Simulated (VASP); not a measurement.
Here is a VASP 6.6.1 calculation.

Contents of INCAR:

```
PREC = Accurate
ENCUT = 520
EDIFF = 1E-7
ISMEAR = -1
SIGMA = 0.02
LREAL = F
LASPH = T
NELM = 60
ALGO = Normal
ISIF = 2
LWAVE = F
LCHARG = F
LDIPOL = T
IDIPOL = 3
DIPOL = 0.5 0.5 0.290
GGA = PE
NBANDS = 19
```

The input KPOINTS:

```
Automatic mesh
0
Gamma
  6 6 1
```

POSCAR

```
ZrTeSe
1.0
    3.9220401623      0.0000000000      0.0000000000
   -1.9610200811      3.3965864153      0.0000000000
    0.0000000000      0.0000000000     31.0863133048
Zr Se Te
1 1 1
Direct
    0.0000000000      0.0000000000      0.2937718233
    0.3333333333      0.6666666667      0.3404670548
    0.6666666667      0.3333333333      0.2343105616
```

Potentials or basis: VASP PAW PBE potentials, release 64 (Zr_sv, Se, Te).

Command:

```sh
$ cat potpaw_PBE.64/Zr_sv/POTCAR potpaw_PBE.64/Se/POTCAR potpaw_PBE.64/Te/POTCAR > POTCAR
$ mpirun -np 1 vasp_std > vasp.out
```

Problem. What does it give for the band gap on the k mesh?

Solution. Zero (bands 12 and 13 overlap by 0.01 eV).

Problem. What does it give for the largest force?

Solution. 0.262 eV/Å.

Forces in eV/Å, atoms in the order of the input:
```
Zr   0.000  0.000  0.110
Se   0.000  0.000  0.152
Te   0.000  0.000 -0.262
```

Caveat: spin-orbit coupling is left out, which moves the levels of the heavy elements.

The PBE single point behind this (3 atoms in its input) took 2.1 min of wall time on one MPI rank of Intel Xeon Platinum 8375C (Ice Lake). The host was shared with other jobs, which can slow a run.
